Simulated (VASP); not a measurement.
Set up this calculation in VASP 6.6.1, as the native input.

| Item | Value |
| --- | --- |
| Task | single point |
| Functional | LDA |
| Potentials or basis | VASP PAW LDA potentials, release 64 (C) |
| Cutoff | 600 eV |
| k mesh | 9 × 9 × 9 |
| Occupations | gaussian, width 0.02 eV |
| Spin | no spin polarisation |
| Dipole correction | no |
| Further INCAR settings | ALGO = Normal; EDIFF = 1e-06; NBANDS = 11 |

The structure of C lies in POSCAR:

```
C
1.0
   -0.0126259390      1.7707789792      1.7707789792
    1.7707789792     -0.0126259390      1.7707789792
    1.7707789792      1.7707789792     -0.0126259390
C
2
Direct
   -0.0000942542     -0.0000942542     -0.0000942542
    0.2500942542      0.2500942542      0.2500942542
```

This cell differs from its parent crystal: strained cell.

One way to write it, as run:

INCAR

```
SYSTEM = C
ALGO     = Normal         ! electronic algorithm
EDIFF    = 1E-6           ! SCF threshold, eV
ENCUT    = 600            ! plane-wave cutoff, eV
GGA      = CA             ! functional
GGA_COMPAT= .False.      
ISIF     = 2              ! what is computed and relaxed
ISMEAR   = 0              ! smearing method
LASPH    = .True.         ! aspherical terms in the spheres
LCHARG   = .False.        ! write CHGCAR
LREAL    = .False.        ! projectors in reciprocal space
LWAVE    = .False.        ! write WAVECAR
NBANDS   = 11             ! bands
NELM     = 120            ! most SCF steps
PREC     = Accurate       ! precision mode
SIGMA    = 0.02           ! smearing width, eV
```

KPOINTS

```
k-points
0
Gamma
  9 9 9
  0 0 0
```

Potentials or basis: VASP PAW LDA potentials, release 64 (C).

Launch:

```console
$ cat potpaw_LDA.64/C/POTCAR > POTCAR
$ mpirun -np 1 vasp_std > vasp.out
```

Results of the run:

```yaml
Pressure: -7.7 GPa
Largest_force: 0.004 eV/Å
Band_gap_on_the_k_mesh: 4.13 eV (least direct gap 5.45 eV)
```

Caveat: the cell differs from its parent crystal (strained cell); the cell stands under tension.

It took 8.3 s on 1 thread of Intel Xeon 8481C (shared host), peak memory 0.12 GiB.
